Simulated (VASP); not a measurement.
# Ga2SnO2 (P-3m1) in VASP: further runs

The runs below take Ga2SnO2 through single point, relaxation of cell and atoms, with PBE.

Program: VASP 6.6.1. These are calculated values, not measurements. Logs are shortened: lines on timing, memory, paths and dates and some standing lists are left out, and cuts for length are marked.

## Step 1: The cell of the first run

The structure is trigonal, space group P-3m1 (No. 164). Conventional cell: a = 3.202 Å, b = 3.202 Å, c = 8.540 Å, α = 90.00°, β = 90.00°, γ = 120.00°. Within 2.6 Å of Ga (site symmetry 3m) lie 3 O at 1.97 Å. Sn (site symmetry -3m) has 6 Ga at 3.06 Å and 6 Sn at 3.20 Å and 6 O at 3.62 Å within 4.0 Å. O (site symmetry 3m) has 3 Ga at 1.97 Å within 2.6 Å.

## Step 2: Single point, PBE

Input file INCAR:

```
SYSTEM = Ga2SnO2
PREC = Accurate
ENCUT = 600
EDIFF = 1E-6
ISMEAR = 0
SIGMA = 0.1
LREAL = .False.
LASPH = .True.
NELM = 120
ALGO = Normal
ISIF = 2
LWAVE = .False.
LCHARG = .True.
GGA = PE
LELF = .True.
LVHAR = .True.
NBANDS = 34
GGA_COMPAT = .False.
```

Input file KPOINTS:

```
regular mesh
0
Gamma
  6 6 2
  0 0 0
```

Input file POSCAR:

```
Ga2SnO2
1.0
    3.2017264810      0.0000000000      0.0000000000
   -1.6008632405      2.7727764685      0.0000000000
    0.0000000000      0.0000000000      8.5399147042
Ga Sn O
2 1 2
Direct
    0.3333333333      0.6666666667      0.2858120494
    0.6666666667      0.3333333333      0.7141879506
    0.0000000000      0.0000000000      0.0000000000
    0.6666666667      0.3333333333      0.3651231143
    0.3333333333      0.6666666667      0.6348768857
```

Potentials or basis: VASP PAW PBE potentials, release 64 (Ga_d, Sn_d, O).

Started as:

```bash
cat potpaw_PBE.64/Ga_d/POTCAR potpaw_PBE.64/Sn_d/POTCAR potpaw_PBE.64/O/POTCAR > POTCAR
mpirun -np 1 vasp_std > vasp.out
```

OUTCAR:

```text
SYSTEM = Ga2SnO2
   PREC = Accurate
   ENCUT = 600
   EDIFF = 1E-6
   ISMEAR = 0
   LREAL = .False.
   LASPH = .True.
   NELM = 120
   ISIF = 2
   GGA = PE

 ion  position               nearest neighbor table
   1  0.333  0.667  0.286-   4 1.97   4 1.97   4 1.97   3 3.06   3 3.06   3 3.06
   2  0.667  0.333  0.714-   5 1.97   5 1.97   5 1.97   3 3.06   3 3.06   3 3.06
   3  0.000  0.000  0.000-   1 3.06   2 3.06   1 3.06   2 3.06   2 3.06   1 3.06
   4  0.667  0.333  0.365-   1 1.97   1 1.97   1 1.97
   5  0.333  0.667  0.635-   2 1.97   2 1.97   2 1.97

  LATTYP: Found a hexagonal cell.
 ALAT       =     3.2017264810
 C/A-ratio  =     2.6672842777

  Lattice vectors:

 A1 = (   3.2017264810,   0.0000000000,   0.0000000000)
 A2 = (  -1.6008632405,   2.7727764685,   0.0000000000)
 A3 = (   0.0000000000,   0.0000000000,   8.5399147042)

Analysis of symmetry for initial positions (statically):
=====================================================================
 Subroutine PRICEL returns:
 Original cell was already a primitive cell.

 Routine SETGRP: Setting up the symmetry group for a
 hexagonal supercell.

 Subroutine GETGRP returns: Found 12 space group operations
 (whereof 12 operations were pure point group operations)
 out of a pool of 24 trial point group operations.

The static configuration has the point symmetry D_3d.

Analysis of symmetry for dynamics (positions and initial velocities):
=====================================================================
 Subroutine PRICEL returns:
 Original cell was already a primitive cell.

 Routine SETGRP: Setting up the symmetry group for a
 hexagonal supercell.

 Subroutine GETGRP returns: Found 12 space group operations
 (whereof 12 operations were pure point group operations)
 out of a pool of 24 trial point group operations.

The dynamic configuration has the point symmetry D_3d.

 Subroutine INISYM returns: Found 12 space group operations
 (whereof 12 operations are pure point group operations),
 and found     1 'primitive' translations

----------------------------------------------------------------------------------------

                                     Primitive cell

  volume of cell :      75.8146

  direct lattice vectors                    reciprocal lattice vectors
     3.201726481  0.000000000  0.000000000     0.312331489  0.180324669  0.000000000
    -1.600863241  2.772776469  0.000000000     0.000000000  0.360649339  0.000000000
     0.000000000  0.000000000  8.539914704     0.000000000  0.000000000  0.117097188

  length of vectors
     3.201726481  3.201726481  8.539914704     0.360649339  0.360649339  0.117097188

  position of ions in fractional coordinates (direct lattice)
     0.333333333  0.666666667  0.285812049
     0.666666667  0.333333333  0.714187951
     0.000000000  0.000000000  0.000000000
     0.666666667  0.333333333  0.365123114
     0.333333333  0.666666667  0.634876886

  ion indices of the primitive-cell ions
   primitive index   ion index
                 1           1
                 2           2
                 3           3
                 4           4
                 5           5

----------------------------------------------------------------------------------------

 KPOINTS: regular mesh

Automatic generation of k-mesh.
 Grid dimensions read from file:
 generate k-points for:    6    6    2

 Generating k-lattice:

  Cartesian coordinates                     Fractional coordinates (reciprocal lattice)
     0.052055248  0.030054112  0.000000000     0.166666667  0.000000000  0.000000000
     0.000000000  0.060108223  0.000000000     0.000000000  0.166666667  0.000000000
     0.000000000  0.000000000  0.058548594     0.000000000  0.000000000  0.500000000

  Length of vectors
     0.060108223  0.060108223  0.058548594

  Shift w.r.t. Gamma in fractional coordinates (k-lattice)
     0.000000000  0.000000000  0.000000000

 Subroutine IBZKPT returns following result:
 ===========================================

 Found     14 irreducible k-points:

 Following reciprocal coordinates:
            Coordinates               Weight
  0.000000  0.000000  0.000000      1.000000
  0.166667  0.000000  0.000000      6.000000
  0.333333  0.000000  0.000000      6.000000
  0.500000 -0.000000  0.000000      3.000000
  0.166667  0.166667  0.000000      6.000000
  0.333333  0.166667  0.000000     12.000000
  0.333333  0.333333  0.000000      2.000000
  0.000000  0.000000  0.500000      1.000000
  0.166667  0.000000  0.500000      6.000000
  0.333333  0.000000  0.500000      6.000000
  0.500000 -0.000000  0.500000      3.000000
  0.166667  0.166667  0.500000      6.000000
  0.333333  0.166667  0.500000     12.000000
  0.333333  0.333333  0.500000      2.000000
   k-points           NKPTS =     14   k-points in BZ     NKDIM =     14   number of bands    NBANDS=     34
   number of dos      NEDOS =    301   number of ions     NIONS =      5
   total plane-waves  NPLWV =  54880
   dimension x,y,z NGX =    28 NGY =   28 NGZ =   70
   dimension x,y,z NGXF=    56 NGYF=   56 NGZF=  140
   ions per type =               2   1   2
   NGX,Y,Z   is equivalent  to a cutoff of  14.54, 14.54, 13.63 a.u.
   NGXF,Y,Z  is equivalent  to a cutoff of  29.08, 29.08, 27.25 a.u.
 SYSTEM =  Ga2SnO2
   PREC   = accura    normal or accurate (medium, high low for compatibility)
   ISTART =      0    job   : 0-new  1-cont  2-samecut
   ICHARG =      2    charge: 1-file 2-atom 10-const
   ISPIN  =      1    spin polarized calculation?
   LNONCOLLINEAR =      F non collinear calculations
   LSORBIT =      F    spin-orbit coupling
   LASPH  =      T    aspherical Exc in radial PAW
   ENCUT  =  600.0 eV  44.10 Ry    6.64 a.u.   6.39  6.39 17.06*2*pi/ulx,y,z
   NELM   =    120;   NELMIN=  2; NELMDL= -5     # of ELM steps
   EDIFF  = 0.1E-05   stopping-criterion for ELM
   LREAL  =      F    real-space projection
   EDIFFG = 0.1E-04   stopping-criterion for IOM
   NSW    =      0    number of steps for IOM
   IBRION =     -1    ionic relax: 0-MD 1-quasi-New 2-CG
   NFREE  =      0    steps in history (QN), initial steepest desc. (CG)
   ISIF   =      2    stress and relaxation
   ISYM   =      2    0-nonsym 1-usesym 2-fastsym
   POTIM  = 0.5000    time-step for ionic-motion
   TEBEG  =    0.0;   TEEND  =   0.0 temperature during run
   PSTRESS=    0.0 pullay stress
   NELECT =      52.0000    total number of electrons
   NUPDOWN=      -1.0000    fix difference up-down
   EMIN   =  10.00;   EMAX   =-10.00  energy-range for DOS
   EFERMI =   0.00;   METHOD = LEGACY
   ISMEAR =     0;   SIGMA  =   0.10  broadening in eV -4-tet -1-fermi 0-gaus
   EFERMI_NEDOS =   21; number of points for ismear=-14 and -15
   IALGO  =     38    algorithm
   IMIX   =      4    mixing-type and parameters
     AMIX     =   0.40;   BMIX     =  1.00
     AMIX_MAG =   1.60;   BMIX_MAG =  1.00
  volume/ion in A,a.u.               =      15.16       102.32
  Fermi-wavevector in a.u.,A,eV,Ry     =   1.443749  2.728290 28.360141  2.084412
  Thomas-Fermi vector in A             =   2.562122
   LORBIT       =      0    0 simple, 1 ext, 2 COOP (PROOUT), +10 PAW based schemes
   GGA     = PE    functional components
   LHFCALC =     F    Hartree Fock is set to
   AEXX    =    0.0000 exact exchange contribution
   IVDW    =     0    specifies the selected vdW correction
   LEPSILON=     F    determine dielectric tensor
   LRPA    =     F    only Hartree local field effects (RPA)
 non-spin polarized calculation
 Gauss-broadening in eV      SIGMA  =   0.10
  energy-cutoff  :      600.00
  volume of cell :       75.81
 maximum number of plane-waves:      2558
 NGX is ok and might be reduce to    28

 number of electron      52.0000001 magnetization

 Free energy of the ion-electron system (eV)
  ---------------------------------------------------
  ext. energy  EPLUGINS =         0.00000000
  ---------------------------------------------------
  free energy    TOTEN  =       -24.20036811 eV

  energy without entropy =      -24.18005656  energy(sigma->0) =      -24.19021234

 E-fermi :   6.9804     XC(G=0): -10.9723

 val. band max:        6.7486473670   @ k =   0.5000  -0.0000   0.5000
 cond. band min:       6.9815616359   @ k =   0.3333   0.1667   0.5000
 fundamental gap:      0.2329142689
 Fermi energy:         6.9804118995

 k-point     1 :       0.0000    0.0000    0.0000
  band No.  band energies     occupation
      1     -14.9388      2.00000
      2     -14.9388      2.00000
      3     -14.8933      2.00000
      4     -14.7385      2.00000
      5     -14.7385      2.00000
      6     -13.4419      2.00000
[... 26 lines left out ...]
     33      15.6415      0.00000
     34      16.2098      0.00000

 k-point     2 :       0.1667    0.0000    0.0000
  band No.  band energies     occupation
      1     -14.9554      2.00000
      2     -14.8833      2.00000
      3     -14.8513      2.00000
      4     -14.7716      2.00000
      5     -14.7458      2.00000
      6     -13.3035      2.00000
[... 26 lines left out ...]
     33      15.2184      0.00000
     34      15.4360      0.00000

 k-point     3 :       0.3333    0.0000    0.0000
  band No.  band energies     occupation
      1     -14.9969      2.00000
      2     -14.8357      2.00000
      3     -14.7703      2.00000
      4     -14.7618      2.00000
      5     -14.7603      2.00000
      6     -13.0137      2.00000
[... 26 lines left out ...]
     33      14.5151      0.00000
     34      14.8258      0.00000
[... 334 lines left out ...]
 k-point    13 :       0.3333    0.1667    0.5000
  band No.  band energies     occupation
      1     -14.9545      2.00000
      2     -14.8502      2.00000
      3     -14.7844      2.00000
      4     -14.7805      2.00000
      5     -14.7165      2.00000
      6     -12.8550      2.00000
[... 26 lines left out ...]
     33      14.0080      0.00000
     34      14.4007      0.00000

 k-point    14 :       0.3333    0.3333    0.5000
  band No.  band energies     occupation
      1     -14.8398      2.00000
      2     -14.8398      2.00000
      3     -14.8265      2.00000
      4     -14.8265      2.00000
      5     -14.7362      2.00000
      6     -12.7442      2.00000
[... 26 lines left out ...]
     33      13.8783      0.00000
     34      13.8797      0.00000

------------------------ aborting loop because EDIFF is reached ----------------------------------------

  FORCE on cell =-STRESS in cart. coord.  units (eV):
  Direction    XX          YY          ZZ          XY          YZ          ZX
  --------------------------------------------------------------------------------------
  -------------------------------------------------------------------------------------
  Total        0.3533734      0.3533734      1.8290865     -0.0000000      0.0000000      0.0000000
  in kB        7.4677846      7.4677846     38.6538003     -0.0000000      0.0000000      0.0000000
  external PRESSURE =      17.8631232 kB  Pullay stress =       0.0000000 kB

 VOLUME and BASIS-vectors are now :
 -----------------------------------------------------------------------------
  energy-cutoff  :      600.00
  volume of cell :       75.81
      direct lattice vectors                 reciprocal lattice vectors
     3.201726481  0.000000000  0.000000000     0.312331489  0.180324669  0.000000000
    -1.600863241  2.772776469  0.000000000     0.000000000  0.360649339  0.000000000
     0.000000000  0.000000000  8.539914704     0.000000000  0.000000000  0.117097188

 POSITION                                       TOTAL-FORCE (eV/Angst)
 -----------------------------------------------------------------------------------
     -0.00000      1.84852      2.44081        -0.000000      0.000000      0.396671
      1.60086      0.92426      6.09910         0.000000      0.000000     -0.396671
      0.00000      0.00000      0.00000        -0.000000     -0.000000     -0.000000
      1.60086      0.92426      3.11812         0.000000     -0.000000     -0.122896
     -0.00000      1.84852      5.42179        -0.000000      0.000000      0.122896
 -----------------------------------------------------------------------------------
    total drift:                                0.000000     -0.000000      0.000000

  FREE ENERGIE OF THE ION-ELECTRON SYSTEM (eV)
  ---------------------------------------------------
  free  energy   TOTEN  =       -24.2003681127 eV

  energy  without entropy=      -24.1800565577  energy(sigma->0) =      -24.19021234
```

Run time: 54 s. Hardware: 1 thread of Intel Xeon 8481C, shared host; peak memory 0.24 GiB.

What came out:

```yaml
Free_energy: -24.2004 eV
Pressure: 1.8 GPa
Largest_force: 0.397 eV/Å
Band_gap_on_the_k_mesh: zero (bands 26 and 27 overlap by 0.91 eV)
```

Forces in eV/Å, atoms in the order of the input:
```
Ga   0.000  0.000  0.397
Ga   0.000  0.000 -0.397
Sn   0.000  0.000  0.000
O    0.000  0.000 -0.123
O    0.000  0.000  0.123
```

Caveat: the k points lie up to 0.38 Å⁻¹ apart, too coarse for converged energies and pressures of a metal; spin-orbit coupling is left out, which moves the levels of the heavy elements.

## Step 3: Relaxation of cell and atoms, PBE

This run uses another cell than the first one, of 16.13 Å³/atom.

Input file INCAR:

```
PREC = Accurate
ENCUT = 600
EDIFF = 1E-6
ISMEAR = 0
SIGMA = 0.1
LREAL = F
LASPH = T
NELM = 60
ALGO = Normal
ISIF = 3
LWAVE = F
LCHARG = F
GGA = PE
IBRION = 2
NSW = 100
EDIFFG = -0.01
```

Input file KPOINTS:

```
regular mesh
0
Gamma
  12 12 4
```

Input file POSCAR:

```
Ga2SnO2
1.0
    3.1031961540      0.0000000000      0.0000000000
   -1.5515980770      2.6874467023      0.0000000000
    0.0000000000      0.0000000000      9.6683638471
Ga Sn O
2 1 2
Direct
    0.6666666667      0.3333333333      0.3716013782
    0.3333333333      0.6666666667      0.6283986218
    0.0000000000      0.0000000000      0.0000000000
    0.3333333333      0.6666666667      0.2786516262
    0.6666666667      0.3333333333      0.7213483738
```

Potentials or basis: VASP PAW PBE potentials, release 64 (Ga_d, Sn_d, O).

Started as:

```bash
cat potpaw_PBE.64/Ga_d/POTCAR potpaw_PBE.64/Sn_d/POTCAR potpaw_PBE.64/O/POTCAR > POTCAR
mpirun -np 1 vasp_std > vasp.out
```

Run time: 31 min. Hardware: 1 thread of AMD EPYC 9R45 (Zen 5), shared host; peak memory 0.36 GiB.

It converged, with:

```
Free energy                           : -23.7775 eV
Relaxed volume                        : 15.36 Å³/atom
Relaxed cell                          : a = 3.093 Å, b = 3.093 Å, c = 9.269 Å, α = 90.00°, β = 90.00°, γ = 120.00°
Space group after relaxing (to 0.1 Å) : P-3m1 (No. 164)
Energy gained by relaxing             : 4.6 meV/atom
Ionic steps                           : 23
Pressure after relaxing               : 0.0 GPa
Largest force after relaxing          : 0.009 eV/Å
Band gap on the k mesh                : zero (bands 26 and 27 overlap by 2.08 eV)
```

Forces on the atoms (eV/Å):
```
Ga   0.000  0.000 -0.008
Ga   0.000  0.000  0.008
Sn   0.000  0.000  0.000
O    0.000  0.000  0.009
O    0.000  0.000 -0.009
```

Step by step:
```
step  energy change (eV)  largest force (eV/Å)  pressure (GPa)  volume (Å³)
   1              0.0000                0.1503           -0.43        80.63
   2             -0.0040                0.0855           -0.23        80.13
   3             -0.0048                0.0089            0.11        79.50
   4             -0.0050                0.0293            0.01        79.69
   5             -0.0063                0.0283           -0.12        79.57
   6             -0.0078                0.0608           -0.40        79.32
   7             -0.0068                0.1773           -0.77        78.81
   8             -0.0080                0.0862           -0.47        79.18
   9             -0.0088                0.0795           -0.37        78.96
  10             -0.0105                0.1335            0.03        78.30
  11             -0.0093                0.2293            0.87        76.98
  12             -0.0108                0.1674            0.29        77.89
  13             -0.0118                0.1648            0.30        77.72
  14             -0.0143                0.1477            0.37        77.19
  15             -0.0142                0.1679            0.60        76.15
  16             -0.0151                0.1351            0.53        76.64
  17             -0.0180                0.1505            0.18        76.76
  18             -0.0200                0.1919           -0.65        77.06
  19             -0.0202                0.1819           -0.37        76.99
  20             -0.0228                0.0733           -0.04        76.76
  21             -0.0231                0.0297            0.13        76.67
  22             -0.0231                0.0175            0.20        76.65
  23             -0.0232                0.0090           -0.03        76.80
```

Final structure:
```cif
data_structure
_symmetry_space_group_name_H-M 'P 1'
_symmetry_Int_Tables_number 1
_cell_length_a 3.0933
_cell_length_b 3.0933
_cell_length_c 9.2688
_cell_angle_alpha 90.000
_cell_angle_beta 90.000
_cell_angle_gamma 120.000
_cell_volume 76.80
loop_
_atom_site_label
_atom_site_type_symbol
_atom_site_fract_x
_atom_site_fract_y
_atom_site_fract_z
_atom_site_occupancy
Ga1 Ga 0.66667 0.33333 0.37216 1
Ga2 Ga 0.33333 0.66667 0.62784 1
Sn1 Sn 0.00000 0.00000 0.00000 1
O1 O 0.33333 0.66667 0.26696 1
O2 O 0.66667 0.33333 0.73304 1
```

Levels at points of the mesh, in eV from the Fermi level:
```tsv
k point	band 23	band 24	band 25	band 26	band 27	band 28	band 29	band 30
(0.00, 0.00, 0.00)	-3.39	-3.39	-2.46	-2.21	1.86	2.47	7.28	9.17
(0.50, 0.00, 0.00)	-4.25	-4.19	-3.54	-1.61	-0.96	2.49	2.77	4.08
(0.00, 0.00, 0.50)	-3.41	-3.39	-3.39	-0.17	0.11	3.57	6.51	8.82
(0.50, 0.00, 0.50)	-4.29	-4.21	-3.44	-1.32	-0.83	1.73	3.64	3.68
```

Caveat: spin-orbit coupling is left out, which moves the levels of the heavy elements.

(Part 1 of 2 ends here.)

The gap in the log of VASP goes by the Fermi energy; the results here count the filled bands.